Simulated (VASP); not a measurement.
Write the native input for VASP 6.6.1 that does the following.

| Property | Result |
| --- | --- |
| Task | single point |
| Functional | PBE |
| Potentials or basis | VASP PAW PBE potentials, release 64 (V_sv, F) |
| Cutoff | 520 eV |
| k mesh | 12 × 12 × 12 |
| Occupations | gaussian, width 0.1 eV |
| Spin | no spin polarisation |
| Dipole correction | no |
| Further INCAR settings | ALGO = Normal; EDIFF = 1e-06; NBANDS = 31 |

The structure of V3F lies in POSCAR:

```
V3F
1.0
    2.2934314086      1.3241132411      2.8885072196
   -2.2934314086      1.3241132411      2.8885072196
    0.0000000000     -2.6482264822      2.8885072195
V F
3 1
Direct
    0.2513583422      0.2513583422      0.2513583422
    0.7486416578      0.7486416578      0.7486416578
    0.5000000000      0.5000000000      0.5000000000
    0.0000000000      0.0000000000      0.0000000000
```

The input as run:

INCAR

```
  PREC = Accurate
  ENCUT = 520
  EDIFF = 1E-6
  ISMEAR = 0
  SIGMA = 0.1
  LREAL = False
  LASPH = True
  NELM = 100
  ALGO = Normal
  ISIF = 2
  LWAVE = False
  LCHARG = True
  GGA = PE
  LELF = True
  LVHAR = True
  NBANDS = 31
```

KPOINTS

```
regular mesh
0
Gamma
  12 12 12
```

Potentials or basis: VASP PAW PBE potentials, release 64 (V_sv, F).

Run with:

```sh
$ cat potpaw_PBE.64/V_sv/POTCAR potpaw_PBE.64/F/POTCAR > POTCAR
$ mpirun -np 1 vasp_std > vasp.out
```

Results of the run:

| Quantity | Value |
| --- | --- |
| Pressure | 0.5 GPa |
| Largest force | 0.104 eV/Å |
| Band gap on the k mesh | zero (band 23 reaches 8.24 eV, above the bottom of band 24 at 7.85 eV) |

Caveat: the run has no spin polarisation.

Wall time 6.8 min on 1 thread of Oxide Virtual Turin-like Processor (shared host), peak memory 0.31 GiB.
